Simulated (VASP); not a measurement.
A run of VASP 6.6.1:

Contents of INCAR:

```
SYSTEM = B5W2
PREC = Accurate
ENCUT = 600
EDIFF = 1E-7
ISMEAR = 0
SIGMA = 0.1
LREAL = .FALSE.
LASPH = .TRUE.
NELM = 80
ALGO = Normal
ISIF = 3
LWAVE = .FALSE.
LCHARG = .FALSE.
GGA = PE
IBRION = 2
NSW = 90
EDIFFG = -0.04
```

The input KPOINTS:

```
regular mesh
0
G
  4 4 4
  0 0 0
```

POSCAR

```
B5W2
1.0
    0.0000000000      3.3855256000      3.3855256000
    3.3855256000      0.0000000000      3.3855256000
    3.3855256000      3.3855256000      0.0000000000
B W
5 2
Direct
    0.5000000000      0.5000000000      0.5000000000
    0.0938353100      0.0938353100      0.0938353100
    0.0938353100      0.0938353100      0.7184940700
    0.0938353100      0.7184940700      0.0938353100
    0.7184940700      0.0938353100      0.0938353100
    0.2500000000      0.2500000000      0.2500000000
    0.7500000000      0.7500000000      0.7500000000
```

Potentials or basis: VASP PAW PBE potentials, release 64 (B, W_sv).

Launch:

```bash
$ cat potpaw_PBE.64/B/POTCAR potpaw_PBE.64/W_sv/POTCAR > POTCAR
$ mpirun -np 1 vasp_std > vasp.out
```

Hardware: 1 thread of Intel(R) Xeon(R) Platinum 8488C (Sapphire Rapids) (shared host).

Question: Estimate the wall time of this run.

Answer: It took 2.5 min on 1 thread of Intel(R) Xeon(R) Platinum 8488C (Sapphire Rapids), with other jobs on the host, peak memory 0.24 GiB. Counts: scf iterations 97, k points 8, ion steps 9.
